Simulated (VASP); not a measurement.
SnSe2: single point with PBEsol

The system is SnSe2.

```xyz
3
Lattice="3.8229 0.0000 0.0000 -1.9115 3.3108 0.0000 0.0000 0.0000 6.1419" Properties=species:S:1:pos:R:3 pbc="T T T"
Sn    0.0000    0.0000    0.0000
Se    0.0000    2.2072    1.5836
Se    1.9115    1.1036    4.5583
```

```yaml
Program: VASP 6.6.1
Task: single point
Functional: PBEsol
Potentials_or_basis: VASP PAW PBE potentials, release 64 (Sn_d, Se)
Cutoff: 500 eV
k_mesh: 6 × 6 × 4
Occupations: gaussian, width 0.01 eV
Spin: no spin polarisation
Dipole_correction: no
Further_INCAR_settings: ALGO = Normal; EDIFF = 1e-06; NBANDS = 20
```

```yaml
Pressure: 0.1 GPa
Largest_force: 0.019 eV/Å
Band_gap_on_the_k_mesh: 0.71 eV (least direct gap 0.95 eV)
```

Forces in eV/Å, atoms in the order of the input:
```
Sn   0.000  0.000  0.000
Se   0.000  0.000  0.019
Se   0.000  0.000 -0.019
```

Levels at points of the mesh, in eV from the valence-band top:
```tsv
k point	band 10	band 11	band 12	band 13	band 14	band 15	band 16	band 17
(0.00, 0.00, 0.00)	-0.52	-0.28	-0.28	-0.03	0.92	3.01	4.64	4.64
(0.50, 0.00, 0.00)	-2.97	-2.47	-1.36	-0.21	1.19	3.65	5.21	5.21
(0.00, 0.00, 0.50)	-0.64	-0.64	-0.09	-0.09	2.50	2.90	4.33	4.33
(0.50, 0.00, 0.50)	-2.25	-1.96	-0.86	-0.69	0.72	4.05	4.65	5.75
```

Wall time 54 s on 1 thread of Intel Xeon 8259CL (shared host), peak memory 0.17 GiB.

Caveat: semilocal functionals underestimate gaps, and a narrow one can read as zero; the PAW data sets were made with another functional, which shifts forces and pressure a little; spin-orbit coupling is left out, which moves the levels of the heavy elements; this functional lacks dispersion, which binds layers or chains, so the pressure and a relaxed spacing across them are unreliable. A k mesh can miss the band edges.
